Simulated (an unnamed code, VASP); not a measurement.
**One calculation of Sr, two programs**

```xyz
1
Lattice="-2.4250 2.6069 2.4250 2.4250 -2.6069 2.4250 2.4250 2.6069 -2.4250" Properties=species:S:1:pos:R:3 pbc="T T T"
Sr    0.0000    0.0000    0.0000
```

Change from the starting cell: strain +0.0750 x Voigt [0, 1, 0, 0, 0, 0], atoms carried along.

Alike in both runs: task single point; functional r2SCAN; k mesh 14 × 14 × 14; occupations gaussian, width 0.15 eV; no spin polarisation.

|  | VASP | unnamed code |
| --- | --- | --- |
| version | VASP 6.6.1 | unnamed code |
| potentials or method | VASP PAW PBE potentials, release 64 (Sr_sv) | scalar-relativistic, plane waves, PAW |
| plane-wave cutoff (eV) | 520 | 500 |
| valence electrons in the cell | 10 | 10 |

VASP gave:

```
gap on the k mesh at the Fermi level (eV)                     : none
pressure (GPa)                                                : -0.9
traceless stress, the component that is largest in VASP (GPa) : 0.06
```

Q: Estimate the unnamed code's values.

A: gap on the k mesh at the Fermi level (eV): none; pressure (GPa): -0.9; traceless stress, the component that is largest in VASP (GPa): 0.07.

VASP's potentials were made for PBE, not for r2SCAN. A gap of «none» marks a metal or a gap that the smearing closes.

Time and hardware:

|  | VASP | unnamed code |
| --- | --- | --- |
| wall time | not given | 21 s |
| run on | 1 core | 1 thread |
| processor | Intel Xeon 8259CL | Arm Neoverse V1 |
| launch command | `mpirun -np 1 vasp_std > vasp.out` | `dft run input.yaml --threads 1 --pin off --max-ram 2560MiB --backend cpu --events-out ev --progress --plain --runs-dir out` |

Each run was timed once on a shared host, so it is rough. A time includes anything else that the run computed. The unnamed code was a development build. These times show the scale of the cost.
